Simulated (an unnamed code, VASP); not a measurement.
## One calculation of TiO2, two programs

INCAR

```
SYSTEM = TiO2
  PREC = Accurate
  ENCUT = 600
  EDIFF = 1E-6
  ISMEAR = 0
  SIGMA = 0.02
  LREAL = .False.
  LASPH = .True.
  NELM = 120
  ALGO = Normal
  ISIF = 2
  LWAVE = .False.
  LCHARG = .False.
  GGA = PE
  NBANDS = 33
  GGA_COMPAT = .False.
```

File KPOINTS:

```
regular mesh
0
Gamma
  10 10 10
  0 0 0
```

Contents of POSCAR:

```
TiO2
1.0
   -1.8900000000      1.8900000000      4.7800000000
    1.8900000000     -1.8900000000      4.7800000000
    1.8900000000      1.8900000000     -4.7800000000
Ti O
2 4
Direct
    0.0000000000      0.0000000000      0.0000000000
    0.7500000000      0.2500000000      0.5000000000
    0.2080000000      0.2080000000      0.0000000000
    0.9580000000      0.4580000000      0.5000000000
    0.5420000000      0.0420000000      0.5000000000
    0.7920000000      0.7920000000      0.0000000000
```

Input for the unnamed code:

```yaml
crystal:
  lattice:
    - [-1.89, 1.89, 4.78]
    - [1.89, -1.89, 4.78]
    - [1.89, 1.89, -4.78]
  atoms:
    - { symbol: Ti, position: [0.0, 0.0, 0.0] }
    - { symbol: Ti, position: [0.75, 0.25, 0.5] }
    - { symbol: O, position: [0.208, 0.208, 0.0] }
    - { symbol: O, position: [0.958, 0.458, 0.5] }
    - { symbol: O, position: [0.542, 0.042, 0.5] }
    - { symbol: O, position: [0.792, 0.792, 0.0] }
basis:
  ecutwfc: 420
kpoints:
  mp_grid: { grid: [10, 10, 10] }
  band_path:
    path:
      - [[0.0, 0.0, 0.0], [0.0, 0.0, 0.5], [0.25, 0.25, 0.25], [0.0, 0.5, 0.0], [0.0, 0.0, 0.0], [0.5, 0.5, -0.5], [0.28908479, 0.71091521, -0.28908479]]
      - [[-0.28908479, 0.28908479, 0.28908479], [0.0, 0.0, 0.0]]
      - [[0.0, 0.0, 0.5], [-0.07816959, 0.07816959, 0.5]]
      - [[0.5, 0.5, -0.07816959], [0.5, 0.5, -0.5]]
    npoints: 10
hamiltonian:
  xc: pbe
  pseudopotentials: { kind: paw, paw: { folder: soft_1 } }
scf:
  occupations: { method: gaussian, width: 0.02 }
  n_extra_bands: 9
output:
  forces: true
  stress: true
  eigenvalues: true
```

Alike in both runs: task single point; functional PBE; k mesh 10 × 10 × 10; occupations gaussian, width 0.02 eV; no spin polarisation.

|  | VASP | unnamed code |
| --- | --- | --- |
| version | VASP 6.6.1 | unnamed code |
| potentials or method | VASP PAW PBE potentials, release 64 (Ti_sv, O) | scalar-relativistic, plane waves, PAW |
| plane-wave cutoff (eV) | 600 | 420 |
| valence electrons in the cell | 48 | 48 |

VASP gave:

- gap on the k mesh at the Fermi level (eV): 2.11
- least direct gap on the mesh (eV): 2.45
- pressure (GPa): 5.1
- rms of the force components (eV/Å): 0.022

Task: What did the unnamed code give for the same quantities?

Result: gap on the k mesh at the Fermi level (eV): 2.14; least direct gap on the mesh (eV): 2.47; pressure (GPa): 4.6; rms of the force components (eV/Å): 0.012.

Atom by atom the forces differ by 0.010 eV/Å (rms over components). The functional is the same, so the differences come from potentials, cutoffs and numerics.

How long it took:

- unnamed code: 5.2 s of wall time on 4 threads of an Intel Xeon 6975P-C (Granite Rapids), started by `dft run input.yaml --threads 4 --pin off --max-ram 12288MiB --backend cpu --events-out ev --progress --plain --runs-dir out`.

Each time is that of a single run on a shared host, so it is rough. A time includes anything else that the run computed. The unnamed code was a development build. These times show the scale of the cost.
